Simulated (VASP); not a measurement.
A run of VASP 6.6.1 is set up as follows.

File INCAR:

```
PREC = Accurate
ENCUT = 400
EDIFF = 1E-6
ISMEAR = 1
SIGMA = 0.1
LREAL = F
LASPH = T
NELM = 120
ALGO = Normal
ISIF = 2
LWAVE = F
LCHARG = T
LDIPOL = T
IDIPOL = 3
DIPOL = 0.5 0.5 0.500
GGA = PE
LELF = T
LVHAR = T
LVACPOTAV = T
NBANDS = 76
GGA_COMPAT = F
NELMDL = -8
```

The input KPOINTS:

```
Automatic mesh
0
Gamma
  12 8 1
```

POSCAR

```
AlMo9
1.0
    1.8247097202      2.5805292695      0.0000000000
   -3.6494195288      2.5805292605      0.0000000000
    0.0000000000      0.0000000000     20.9392389597
Mo Al
9 1
Direct
    0.0000000000      0.0000000000      0.2909948833
    0.5000000000      0.5000000000      0.2928364871
    0.5000000000      1.0000000000      0.3946618574
    0.0000000000      0.5000000000      0.3925758076
    0.0000000000      1.0000000000      0.4969468990
    0.5000000000      0.5000000000      0.5031923881
    0.0000000000      0.5000000000      0.6070662801
    0.0000000000      1.0000000000      0.7124787871
    0.5000000000      0.5000000000      0.7047484725
    0.5000000000      0.0000000000      0.6044884934
```

Potentials or basis: VASP PAW PBE potentials, release 64 (Mo_sv, Al).

Command:

```console
$ cat potpaw_PBE.64/Mo_sv/POTCAR potpaw_PBE.64/Al/POTCAR > POTCAR
$ mpirun -np 1 vasp_std > vasp.out
```

(1) What does it give for the largest force?

(2) Estimate the band gap on the k mesh.

## Answers

(1) 0.039 eV/Å.

(2) zero (an odd number of electrons rules out a gap without spin polarisation).

Timing: the PBE single point behind this (10 atoms in its input) took 16 min (wall time) on one MPI rank of Intel Xeon Platinum 8375C (Ice Lake). The host was shared with other jobs.
